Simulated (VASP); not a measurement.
# Sn (Pm-3n) in VASP: further runs

Sn is run at these levels: BLYP; tasks: single point.

Everything below comes from runs of VASP 6.6.1. Logs are shortened: lines on timing, memory, paths and dates and some standing lists are left out, and cuts for length are marked.

### Step 1. The cell of the first run

Symmetry: Pm-3n, No. 223, cubic system. The conventional cell has a = 6.344 Å, b = 6.344 Å, c = 6.344 Å, α = 90.00°, β = 90.00°, γ = 90.00°. Within 4.7 Å of Sn (site symmetry m-3) lie 12 Sn at 3.55 Å. Sn (site symmetry -4m2) has 14 Sn at 3.17 to 3.89 Å within 4.2 Å.

### Step 2. Single point, BLYP

File INCAR:

```
SYSTEM = Sn
  PREC = Accurate
  ENCUT = 520
  EDIFF = 1E-6
  ISMEAR = -1
  SIGMA = 0.1
  LREAL = .False.
  LASPH = .True.
  NELM = 80
  ALGO = Normal
  ISIF = 2
  LWAVE = .False.
  LCHARG = .False.
  GGA = B5
  ALDAX = 1.0
  AGGAX = 1.0
  AGGAC = 1.0
  ALDAC = 0.0
  NBANDS = 66
```

File KPOINTS:

```
regular mesh
0
Gamma
  4 4 4
  0 0 0
```

File POSCAR:

```
Sn
1.0
    6.3443956457      0.0000000000      0.0000000000
    0.0000000000      6.3443956457      0.0000000000
    0.0000000000      0.0000000000      6.3443956457
Sn
8
Direct
    0.0000000000      0.0000000000      0.0000000000
    0.5000000000      0.5000000000      0.5000000000
    0.2500000000      1.0000000000      0.5000000000
    0.7500000000      1.0000000000      0.5000000000
    0.5000000000      0.2500000000      0.0000000000
    0.5000000000      0.7500000000      1.0000000000
    1.0000000000      0.5000000000      0.2500000000
    0.0000000000      0.5000000000      0.7500000000
```

Potentials or basis: VASP PAW PBE potentials, release 64 (Sn_d).

On the command line:

```bash
$ cat potpaw_PBE.64/Sn_d/POTCAR > POTCAR
$ mpirun -np 1 vasp_std > vasp.out
```

OUTCAR:

```text
SYSTEM = Sn
   PREC = Accurate
   ENCUT = 520
   EDIFF = 1E-6
   ISMEAR = -1
   LREAL = .False.
   LASPH = .True.
   NELM = 80
   ISIF = 2
   GGA = B5

 ion  position               nearest neighbor table
   1  0.000  0.000  0.000-   3 3.55   4 3.55   5 3.55   6 3.55   7 3.55   8 3.55   3 3.55   4 3.55
                             7 3.55   8 3.55   5 3.55   6 3.55
   2  0.500  0.500  0.500-   3 3.55   4 3.55   5 3.55   6 3.55   7 3.55   8 3.55   5 3.55   6 3.55
                             3 3.55   4 3.55   7 3.55   8 3.55
   3  0.250  0.000  0.500-   4 3.17   4 3.17   1 3.55   1 3.55   2 3.55   2 3.55
   4  0.750  0.000  0.500-   3 3.17   3 3.17   1 3.55   1 3.55   2 3.55   2 3.55
   5  0.500  0.250  0.000-   6 3.17   6 3.17   1 3.55   2 3.55   2 3.55   1 3.55
   6  0.500  0.750  0.000-   5 3.17   5 3.17   1 3.55   2 3.55   2 3.55   1 3.55
   7  0.000  0.500  0.250-   8 3.17   8 3.17   1 3.55   2 3.55   1 3.55   2 3.55
   8  0.000  0.500  0.750-   7 3.17   7 3.17   1 3.55   2 3.55   1 3.55   2 3.55

  LATTYP: Found a simple cubic cell.
 ALAT       =     6.3443956457

  Lattice vectors:

 A1 = (   6.3443956457,   0.0000000000,   0.0000000000)
 A2 = (   0.0000000000,   6.3443956457,   0.0000000000)
 A3 = (   0.0000000000,   0.0000000000,   6.3443956457)

Analysis of symmetry for initial positions (statically):
=====================================================================
 Subroutine PRICEL returns:
 Original cell was already a primitive cell.

 Routine SETGRP: Setting up the symmetry group for a
 simple cubic supercell.

 Subroutine GETGRP returns: Found 48 space group operations
 (whereof 24 operations were pure point group operations)
 out of a pool of 48 trial point group operations.

The static configuration has the point symmetry T_h .
 The point group associated with its full space group is O_h .

Analysis of symmetry for dynamics (positions and initial velocities):
=====================================================================
 Subroutine PRICEL returns:
 Original cell was already a primitive cell.

 Routine SETGRP: Setting up the symmetry group for a
 simple cubic supercell.

 Subroutine GETGRP returns: Found 48 space group operations
 (whereof 24 operations were pure point group operations)
 out of a pool of 48 trial point group operations.

The dynamic configuration has the point symmetry T_h .
 The point group associated with its full space group is O_h .

 Subroutine INISYM returns: Found 48 space group operations
 (whereof 24 operations are pure point group operations),
 and found     1 'primitive' translations

----------------------------------------------------------------------------------------

                                     Primitive cell

  volume of cell :     255.3705

  direct lattice vectors                    reciprocal lattice vectors
     6.344395646  0.000000000  0.000000000     0.157619426  0.000000000  0.000000000
     0.000000000  6.344395646  0.000000000     0.000000000  0.157619426  0.000000000
     0.000000000  0.000000000  6.344395646     0.000000000  0.000000000  0.157619426

  length of vectors
     6.344395646  6.344395646  6.344395646     0.157619426  0.157619426  0.157619426

  position of ions in fractional coordinates (direct lattice)
     0.000000000  0.000000000  0.000000000
     0.500000000  0.500000000  0.500000000
     0.250000000  0.000000000  0.500000000
     0.750000000  0.000000000  0.500000000
     0.500000000  0.250000000  0.000000000
     0.500000000  0.750000000  0.000000000
     0.000000000  0.500000000  0.250000000
     0.000000000  0.500000000  0.750000000

  ion indices of the primitive-cell ions
   primitive index   ion index
                 1           1
                 2           2
                 3           3
                 4           4
                 5           5
                 6           6
                 7           7
                 8           8

----------------------------------------------------------------------------------------

 KPOINTS: regular mesh

Automatic generation of k-mesh.
 Grid dimensions read from file:
 generate k-points for:    4    4    4

 Generating k-lattice:

  Cartesian coordinates                     Fractional coordinates (reciprocal lattice)
     0.039404857  0.000000000  0.000000000     0.250000000  0.000000000  0.000000000
     0.000000000  0.039404857  0.000000000     0.000000000  0.250000000  0.000000000
     0.000000000  0.000000000  0.039404857     0.000000000  0.000000000  0.250000000

  Length of vectors
     0.039404857  0.039404857  0.039404857

  Shift w.r.t. Gamma in fractional coordinates (k-lattice)
     0.000000000  0.000000000  0.000000000

 Subroutine IBZKPT returns following result:
 ===========================================

 Found     10 irreducible k-points:

 Following reciprocal coordinates:
            Coordinates               Weight
  0.000000  0.000000  0.000000      1.000000
  0.250000  0.000000  0.000000      6.000000
  0.500000  0.000000  0.000000      3.000000
  0.250000  0.250000  0.000000     12.000000
  0.500000  0.250000  0.000000     12.000000
  0.500000  0.500000  0.000000      3.000000
  0.250000  0.250000  0.250000      8.000000
  0.500000  0.250000  0.250000     12.000000
  0.500000  0.500000  0.250000      6.000000
  0.500000  0.500000  0.500000      1.000000
   k-points           NKPTS =     10   k-points in BZ     NKDIM =     10   number of bands    NBANDS=     66
   number of dos      NEDOS =    301   number of ions     NIONS =      8
   total plane-waves  NPLWV = 110592
   dimension x,y,z NGX =    48 NGY =   48 NGZ =   48
   dimension x,y,z NGXF=    96 NGYF=   96 NGZF=   96
   ions per type =               8
   NGX,Y,Z   is equivalent  to a cutoff of  12.58, 12.58, 12.58 a.u.
   NGXF,Y,Z  is equivalent  to a cutoff of  25.16, 25.16, 25.16 a.u.
 SYSTEM =  Sn
   PREC   = accura    normal or accurate (medium, high low for compatibility)
   ISTART =      0    job   : 0-new  1-cont  2-samecut
   ICHARG =      2    charge: 1-file 2-atom 10-const
   ISPIN  =      1    spin polarized calculation?
   LNONCOLLINEAR =      F non collinear calculations
   LSORBIT =      F    spin-orbit coupling
   LASPH  =      T    aspherical Exc in radial PAW
   ENCUT  =  520.0 eV  38.22 Ry    6.18 a.u.  11.80 11.80 11.80*2*pi/ulx,y,z
   NELM   =     80;   NELMIN=  2; NELMDL= -5     # of ELM steps
   EDIFF  = 0.1E-05   stopping-criterion for ELM
   LREAL  =      F    real-space projection
   EDIFFG = 0.1E-04   stopping-criterion for IOM
   NSW    =      0    number of steps for IOM
   IBRION =     -1    ionic relax: 0-MD 1-quasi-New 2-CG
   NFREE  =      0    steps in history (QN), initial steepest desc. (CG)
   ISIF   =      2    stress and relaxation
   ISYM   =      2    0-nonsym 1-usesym 2-fastsym
   POTIM  = 0.5000    time-step for ionic-motion
   TEBEG  =    0.0;   TEEND  =   0.0 temperature during run
   PSTRESS=    0.0 pullay stress
   NELECT =     112.0000    total number of electrons
   NUPDOWN=      -1.0000    fix difference up-down
   EMIN   =  10.00;   EMAX   =-10.00  energy-range for DOS
   EFERMI =   0.00;   METHOD = LEGACY
   ISMEAR =    -1;   SIGMA  =   0.10  broadening in eV -4-tet -1-fermi 0-gaus
   EFERMI_NEDOS =   21; number of points for ismear=-14 and -15
   IALGO  =     38    algorithm
   IMIX   =      4    mixing-type and parameters
     AMIX     =   0.40;   BMIX     =  1.00
     AMIX_MAG =   1.60;   BMIX_MAG =  1.00
  volume/ion in A,a.u.               =      31.92       215.42
  Fermi-wavevector in a.u.,A,eV,Ry     =   1.243819  2.350477 21.049385  1.547086
  Thomas-Fermi vector in A             =   2.378113
   LORBIT       =      0    0 simple, 1 ext, 2 COOP (PROOUT), +10 PAW based schemes
   GGA     = B5    functional components
   LHFCALC =     F    Hartree Fock is set to
   AEXX    =    0.0000 exact exchange contribution
   IVDW    =     0    specifies the selected vdW correction
   LEPSILON=     F    determine dielectric tensor
   LRPA    =     F    only Hartree local field effects (RPA)
 non-spin polarized calculation
  energy-cutoff  :      520.00
  volume of cell :      255.37
 maximum number of plane-waves:      6931
 NGX is ok and might be reduce to    48

 number of electron     112.0000043 magnetization

 Free energy of the ion-electron system (eV)
  ---------------------------------------------------
  ext. energy  EPLUGINS =         0.00000000
  ---------------------------------------------------
  free energy    TOTEN  =       -23.23846106 eV

  energy without entropy =      -23.02791533  energy(sigma->0) =      -23.13318819

 E-fermi :   6.8079     XC(G=0):  -9.0201

 val. band max:        6.7738994445   @ k =   0.5000   0.2500   0.2500
 cond. band min:       6.8351046782   @ k =   0.2500   0.0000   0.0000
 fundamental gap:      0.0612052337
 Fermi energy:         6.8079135695

 k-point     1 :       0.0000    0.0000    0.0000
  band No.  band energies     occupation
      1     -14.8132      2.00000
      2     -14.8076      2.00000
      3     -14.8076      2.00000
      4     -14.7337      2.00000
      5     -14.7337      2.00000
      6     -14.7337      2.00000
[... 58 lines left out ...]
     65       9.4374      0.00000
     66       9.4374      0.00000

 k-point     2 :       0.2500    0.0000    0.0000
  band No.  band energies     occupation
      1     -14.8109      2.00000
      2     -14.8081      2.00000
      3     -14.7732      2.00000
      4     -14.7368      2.00000
      5     -14.7281      2.00000
      6     -14.7281      2.00000
[... 58 lines left out ...]
     65       9.9852      0.00000
     66      10.7395      0.00000

 k-point     3 :       0.5000    0.0000    0.0000
  band No.  band energies     occupation
      1     -14.8093      2.00000
      2     -14.8093      2.00000
      3     -14.7331      2.00000
      4     -14.7331      2.00000
      5     -14.7237      2.00000
      6     -14.7237      2.00000
[... 472 lines left out ...]
     65       9.1114      0.00000
     66       9.1114      0.00000

 k-point    10 :       0.5000    0.5000    0.5000
  band No.  band energies     occupation
      1     -14.7168      2.00000
      2     -14.7168      2.00000
      3     -14.7168      2.00000
      4     -14.7168      2.00000
      5     -14.7168      2.00000
      6     -14.7168      2.00000
[... 58 lines left out ...]
     65       8.3738      0.00000
     66       8.3738      0.00000

------------------------ aborting loop because EDIFF is reached ----------------------------------------

  FORCE on cell =-STRESS in cart. coord.  units (eV):
  Direction    XX          YY          ZZ          XY          YZ          ZX
  --------------------------------------------------------------------------------------
  -------------------------------------------------------------------------------------
  Total       -0.0398733     -0.0398733     -0.0398733     -0.0000000      0.0000000      0.0000000
  in kB       -0.2501624     -0.2501624     -0.2501624     -0.0000000      0.0000000      0.0000000
  external PRESSURE =      -0.2501624 kB  Pullay stress =       0.0000000 kB

 VOLUME and BASIS-vectors are now :
 -----------------------------------------------------------------------------
  energy-cutoff  :      520.00
  volume of cell :      255.37
      direct lattice vectors                 reciprocal lattice vectors
     6.344395646  0.000000000  0.000000000     0.157619426  0.000000000  0.000000000
     0.000000000  6.344395646  0.000000000     0.000000000  0.157619426  0.000000000
     0.000000000  0.000000000  6.344395646     0.000000000  0.000000000  0.157619426

 POSITION                                       TOTAL-FORCE (eV/Angst)
 -----------------------------------------------------------------------------------
      0.00000      0.00000      0.00000        -0.000000     -0.000000      0.000000
      3.17220      3.17220      3.17220        -0.000000     -0.000000      0.000000
      1.58610      0.00000      3.17220         0.000000      0.000000      0.000000
      4.75830      0.00000      3.17220        -0.000000     -0.000000     -0.000000
      3.17220      1.58610      0.00000        -0.000000     -0.000000     -0.000000
      3.17220      4.75830      0.00000         0.000000      0.000000      0.000000
      0.00000      3.17220      1.58610         0.000000     -0.000000     -0.000000
      0.00000      3.17220      4.75830         0.000000     -0.000000      0.000000
 -----------------------------------------------------------------------------------
    total drift:                                0.000000     -0.000000      0.000000

  FREE ENERGIE OF THE ION-ELECTRON SYSTEM (eV)
  ---------------------------------------------------
  free  energy   TOTEN  =       -23.2384610595 eV

  energy  without entropy=      -23.0279153293  energy(sigma->0) =      -23.13318819
```

Run time: 3.2 min. Hardware: 1 thread of Intel Xeon Platinum 8259CL at 2.50GHz (Skylake/Cascade Lake), shared host; peak memory 0.36 GiB.

What came out:

- Free energy: -23.2385 eV
- Pressure: 0.0 GPa
- Band gap on the k mesh: zero (bands 56 and 57 overlap by 0.78 eV)

Caveat: the PAW data sets were made with another functional, which shifts forces and pressure a little; spin-orbit coupling is left out, which moves the levels of the heavy elements.

### Step 3. Single point, BLYP

File INCAR:

```
SYSTEM = Sn
PREC = Accurate ; ENCUT = 520
EDIFF = 1E-6 ; ISMEAR = -1
SIGMA = 0.1 ; LREAL = .False.
LASPH = .True. ; NELM = 100
ALGO = Normal ; ISIF = 2
LWAVE = .False. ; LCHARG = .False.
GGA = B5 ; ALDAX = 1.0
AGGAX = 1.0 ; AGGAC = 1.0
ALDAC = 0.0 ; NBANDS = 66
```

File KPOINTS:

```
Automatic mesh
0
Gamma
  6 6 6
  0 0 0
```

POSCAR is that of step 2.

Potentials or basis: VASP PAW PBE potentials, release 64 (Sn_d).

On the command line:

```bash
$ cat potpaw_PBE.64/Sn_d/POTCAR > POTCAR
$ mpirun -np 1 vasp_std > vasp.out
```

Wall time 6.2 min (1 thread of Intel Xeon Platinum 8259CL at 2.50GHz (Skylake/Cascade Lake), shared host); peak memory 0.43 GiB.

It converged, with:

| Quantity | Value |
| --- | --- |
| Free energy | -23.3470 eV |
| Pressure | -0.3 GPa |
| Band gap on the k mesh | zero (bands 56 and 57 overlap by 1.44 eV) |

Levels at points of the mesh, in eV from the Fermi level:
```csv
k point,band 54,band 55,band 56,band 57,band 58,band 59
"(0.00, 0.00, 0.00)",-1.18,-1.18,-1.18,-0.43,-0.09,-0.09
"(0.50, 0.00, 0.00)",-1.53,-0.48,-0.48,0.27,0.27,0.74
"(0.50, 0.50, 0.00)",-0.39,0.10,0.10,0.33,0.33,1.00
"(0.50, 0.50, 0.50)",-0.27,0.14,0.14,1.56,1.56,1.56
```

Caveat: the PAW data sets were made with another functional, which shifts forces and pressure a little; spin-orbit coupling is left out, which moves the levels of the heavy elements.

The gap in the log of VASP goes by the Fermi energy; the results here count the filled bands.